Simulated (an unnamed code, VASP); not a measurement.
# HgTe: VASP beside the unnamed code

```
CELL_PARAMETERS angstrom
-0.04714 3.24201 3.24201
3.24201 -0.04714 3.24201
3.24201 3.24201 -0.04714
ATOMIC_POSITIONS crystal
Hg 0.99831 0.99831 0.99831
Te 0.25169 0.25169 0.25169
```

Change from the starting cell: shear_111 strain -2.1%.

Alike in both runs: task single point; functional HSE06; k mesh 4 × 4 × 4; occupations fermi-dirac, width 0.02 eV; no spin polarisation.

```csv
,VASP,unnamed code
version,VASP 6.6.1,unnamed code
potentials or method,"VASP PAW PBE potentials, release 64 (Hg, Te)","plane waves, PAW"
plane-wave cutoff (eV),520,420
valence electrons in the cell,18,36
```

```csv
,VASP,unnamed code,unnamed code less VASP
pressure (GPa),1.0,1.0,+0.06
"traceless stress, the component that is largest in VASP (GPa)",0.16,0.13,-0.026
rms of the force components (eV/Å),0.009,0.013,+0.0041
```

Atom by atom the forces differ by 0.004 eV/Å (rms over components). VASP's potentials hold 18 valence electrons a cell and the unnamed code's 36, so a difference there can come from the potentials and not from the codes. The unnamed code's warnings: stress exchange threshold loose, stress scf threshold loose.

Spin-orbit coupling is off throughout.
